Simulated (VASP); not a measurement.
Set up this calculation in VASP 6.6.1, as the native input.

```
Task                   : electric field gradients
Functional             : PBE
Potentials or basis    : VASP PAW PBE potentials, release 64 (Hf_pv)
Cutoff                 : 400 eV
k mesh                 : 13 × 13 × 13
Occupations            : fermi-dirac, width 0.05 eV
Spin                   : no spin polarisation
Dipole correction      : no
Further INCAR settings : ALGO = Normal; EDIFF = 1e-08; NBANDS = 11
```

The structure of Hf lies in POSCAR:

```
Hf
1.0
    0.0000000000      2.2312730889      2.2648257190
    2.2312730889      0.0000000000      2.2648257190
    2.2312730889      2.2312730889      0.0000000000
Hf
1
Direct
    0.0000000000      0.0000000000      0.0000000000
```

This cell differs from its parent crystal: z stretched by +1 % at fixed volume.

These files were run (other wordings do the same):

INCAR

```
PREC = Accurate
ENCUT = 400
EDIFF = 1E-8
ISMEAR = -1
SIGMA = 0.05
LREAL = F
LASPH = T
NELM = 120
ALGO = Normal
ISIF = 2
LWAVE = F
LCHARG = F
GGA = PE
LEFG = T
NBANDS = 11
GGA_COMPAT = F
```

KPOINTS

```
regular mesh
0
Gamma
  13 13 13
```

Potentials or basis: VASP PAW PBE potentials, release 64 (Hf_pv).

The run is started by

```console
$ cat potpaw_PBE.64/Hf_pv/POTCAR > POTCAR
$ mpirun -np 1 vasp_std > vasp.out
```

It gave:

```json
{
 "Pressure": "-0.5 GPa",
 "Band gap on the k mesh": "zero (band 5 reaches 5.97 eV, above the bottom of band 6 at 4.08 eV)"
}
```

Caveat: without QUAD_EFG the Cq values of the log hold for a quadrupole moment of 1 mb, not for the nuclei; spin-orbit coupling is left out, which moves the levels of the heavy elements.

Run time: 41 s on 1 thread of Intel Xeon 8259CL (shared host), peak memory 0.16 GiB.
